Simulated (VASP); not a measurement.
A run of VASP 6.6.1 is set up as follows.

Contents of POSCAR:

```
Zn
1.0
   -1.5935815700      1.7766151400      1.7460215800
    1.5039206500     -1.5066388000      1.3863843100
    1.5441115400      1.4571687700     -1.4760452300
Zn
1
Direct
    0.0000000000      0.0000000000      0.0000000000
```

File INCAR.step1:

```
SYSTEM = Zn
ALGO = Normal
EDIFF = 1E-4
ENCUT = 520
GGA = PE
ISMEAR = 0
LASPH = .True.
LCHARG = .False.
LREAL = .False.
LWAVE = .True.
NBANDS = 12
NELM = 60
PREC = Accurate
SIGMA = 0.05
```

The input INCAR.step2:

```
SYSTEM = Zn
ALGO = Normal
EDIFF = 1E-6
ENCUT = 520
ISIF = 2
ISMEAR = 0
ISTART = 1
LASPH = .True.
LCHARG = .True.
LELF = .True.
LMIXTAU = .True.
LREAL = .False.
LVHAR = .True.
LWAVE = .False.
METAGGA = R2SCAN
NBANDS = 12
NELM = 60
PREC = Accurate
SIGMA = 0.05
```

Contents of KPOINTS:

```
k-points
0
Gamma
  12 14 14
  0 0 0
```

Potentials or basis: VASP PAW PBE potentials, release 64 (Zn).

The run is started by

```console
$ cat potpaw_PBE.64/Zn/POTCAR > POTCAR
$ cp INCAR.step1 INCAR
$ mpirun -np 1 vasp_std > vasp.out
$ cp INCAR.step2 INCAR
$ mpirun -np 1 vasp_std > vasp.out
```

Q: Predict the pressure.

A: -1.8 GPa.

Q: Predict the band gap on the k mesh.

A: Zero (bands 6 and 7 overlap by 6.26 eV).

Stress tensor (GPa, compression positive):
```
-4.63 -0.69  1.02
-0.69  0.17 -2.34
 1.02 -2.34 -0.97
```

Caveat: the PAW data sets were made with another functional, which shifts forces and pressure a little.

The r2SCAN single point behind this took 2.8 min of wall time on one MPI rank of Intel Xeon 6975P-C (Granite Rapids). The host was shared with other jobs, which can slow a run.
